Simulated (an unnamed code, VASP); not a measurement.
# One calculation of Be, two programs

```
Be
1.0
     1.72266    0.00000    0.00000
     0.00000    1.72266    0.00000
     0.00000    0.00000    1.93235
Be
1
Direct
  0.00000 0.00000 0.00000
```

Alike in both runs: task relaxation of cell and atoms; functional PBE; k mesh 10 × 10 × 8; occupations gaussian, width 0.1 eV; no spin polarisation.

|  | VASP | unnamed code |
| --- | --- | --- |
| version | VASP 6.6.1 | unnamed code |
| potentials or method | VASP PAW PBE potentials, release 64 (Be) | scalar-relativistic, plane waves, PAW |
| plane-wave cutoff (eV) | 600 | 420 |
| valence electrons in the cell | 2 | 2 |

```tsv
	VASP	unnamed code	unnamed code less VASP
gap on the k mesh at the Fermi level, each at its own relaxed structure (eV)	none	none	-
relaxed volume (Å³/atom)	10.75	10.72	-0.029
relaxed length of the cell vector where the two differ most in proportion (Å)	2.615	2.612	-0.0024
```

A gap of «none» marks a metal or a gap that the smearing closes.

The k mesh is coarse, so the values compare programs but aren't converged. Noted on VASP's run: the volume moved by over 15 %.

Cost of the runs:

|  | VASP | unnamed code |
| --- | --- | --- |
| wall time | not given | 15 s |
| run on | 1 core | 1 thread |
| processor | AMD EPYC 7R13 (Zen 3) | Intel Xeon at 2.5 GHz (Skylake/Cascade Lake) |
| launch command | `mpirun -np 1 vasp_std > vasp.out` | `dft run input.yaml --threads 1 --pin off --max-ram 2560MiB --backend cpu --events-out ev --progress --plain --runs-dir out` |

Each run was timed once on a host shared with other jobs, which can slow it. The unnamed code's time covers its whole relaxation, of 13 steps. The unnamed code was a development build. These times show the scale of the cost.
